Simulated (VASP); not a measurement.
Crystal: Na.

```
Na
1.0
     3.81000    0.00000    0.00000
    -1.90500    3.29956    0.00000
     0.00000    0.00000    6.22173
Na
2
Direct
  0.33333 0.66667 0.25000
  0.66667 0.33333 0.75000
```

This isn't the form of Na at room conditions, which is bcc.

- Program: VASP 6.6.1
- Task: relaxation of cell and atoms
- Functional: LDA
- Potentials or basis: VASP PAW LDA potentials, release 64 (Na_pv)
- Cutoff: 500 eV
- k mesh: 6 × 6 × 4
- Occupations: methfessel-paxton, width 0.1 eV
- Spin: no spin polarisation

At the start: pressure -1.1 GPa; volume 39.11 Å³/atom.

Problem. Where does the relaxation end?

Solution. Over 4 steps the energy falls by 25.0 meV/atom and the volume is 33.10 Å³/atom (-15.4 %); space group P6_3/mmc (No. 194, to 0.1 Å) before and after.

The path:
| step | energy change (eV) | largest force (eV/Å) | pressure (GPa) | volume (Å³) |
| --- | --- | --- | --- | --- |
| 1 | 0.0000 | 0.0000 | -1.11 | 78.22 |
| 2 | -0.0210 | 0.0000 | -0.91 | 75.18 |
| 3 | -0.0490 | 0.0000 | -0.21 | 68.05 |
| 4 | -0.0499 | 0.0000 | 0.05 | 66.20 |

Final structure:
```
Na
1.0
     3.64936    0.00000    0.00000
    -1.82468    3.16044    0.00000
     0.00000    0.00000    5.73950
Na
2
Direct
  0.33333 0.66667 0.25000
  0.66667 0.33333 0.75000
```

Caveat: the volume moved by over 15 % at a fixed basis, so the end points are rough.

The LDA cell relaxation behind this (2 atoms in its input) took 28 s (wall time) on one MPI rank of Intel Xeon 8481C. The command was `mpirun -np 1 vasp_std > vasp.out`. The host was shared with other jobs, which can slow a run.
